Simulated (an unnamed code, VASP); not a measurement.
**One calculation of SrAg2B2, two programs**

```
Sr Ag B
1.0
     2.86725   -1.65292    0.00000
     2.86725    1.65292    0.00000
    -1.86496    0.00000    7.56385
Sr Ag B
1 2 2
Direct
  0.00000 0.00000 0.50000
  0.22480 0.22480 0.16484
  0.77520 0.77520 0.83516
  0.39675 0.39675 0.69531
  0.60325 0.60325 0.30469
```

Change from the starting cell: species swapped into the CaIn2N2 type (C2/m, No. 12).

Alike in both runs: task relaxation of cell and atoms; functional PBE; k mesh 6 × 6 × 2; occupations gaussian, width 0.1 eV; no spin polarisation.

```csv
,VASP,unnamed code
version,VASP 6.6.1,unnamed code
potentials or method,"VASP PAW PBE potentials, release 64 (Sr_sv, Ag, B)","scalar-relativistic, plane waves, PAW"
plane-wave cutoff (eV),600,420
valence electrons in the cell,38,54
```

|  | VASP | unnamed code | unnamed code less VASP |
| --- | --- | --- | --- |
| gap on the k mesh at the Fermi level, each at its own relaxed structure (eV) | none | none | - |
| relaxed volume (Å³/atom) | 17.70 | 17.69 | -0.016 |
| relaxed length of the cell vector where the two differ most in proportion (Å) | 4.142 | 4.137 | -0.0049 |

A gap of «none» marks a metal or a gap that the smearing closes. VASP's potentials hold 38 valence electrons a cell and the unnamed code's 54, so a difference there can come from the potentials and not from the codes.

The k mesh is coarse, so the values compare programs but aren't converged. Noted on VASP's run: the volume moved by over 15 %.

Cost of the runs:

- unnamed code: 49 s of wall time on 1 thread of an Intel Xeon Platinum 8488C (Sapphire Rapids), started by `dft run input.yaml --threads 1 --pin off --max-ram 2560MiB --backend cpu --events-out ev --progress --plain --runs-dir out`.

Each time is that of a single run on a host shared with other jobs, which can slow it. The unnamed code's time covers its whole relaxation, of 19 steps. The unnamed code was a development build. These times show the scale of the cost.
